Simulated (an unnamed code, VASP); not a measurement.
**Zr in VASP and in the unnamed code**

```
CELL_PARAMETERS angstrom
0.00000 2.65540 5.37612
1.58064 0.00000 5.37612
1.58064 2.65540 0.00000
ATOMIC_POSITIONS crystal
Zr 0.86591 0.86591 0.13409
Zr 0.13409 0.13409 0.86591
```

Alike in both runs: functional PBEsol; k mesh 22 × 22 × 22; occupations gaussian, width 0.1 eV; no spin polarisation.

The unnamed code relaxed the structure, and its values are those at the end. VASP's run is a single point on that final structure, the one shown.

|  | VASP | unnamed code |
| --- | --- | --- |
| version | VASP 6.6.1 | unnamed code |
| potentials or method | VASP PAW PBE potentials, release 64 (Zr_sv) | scalar-relativistic, plane waves, PAW |
| plane-wave cutoff (eV) | 500 | 420 |
| valence electrons in the cell | 24 | 24 |

```csv
,VASP,unnamed code,unnamed code less VASP
gap on the k mesh at the Fermi level (eV),none,none,-
pressure (GPa),0.1,0.0,-0.09
```

VASP's potentials were made for PBE, not for PBEsol. A gap of «none» marks a metal or a gap that the smearing closes.
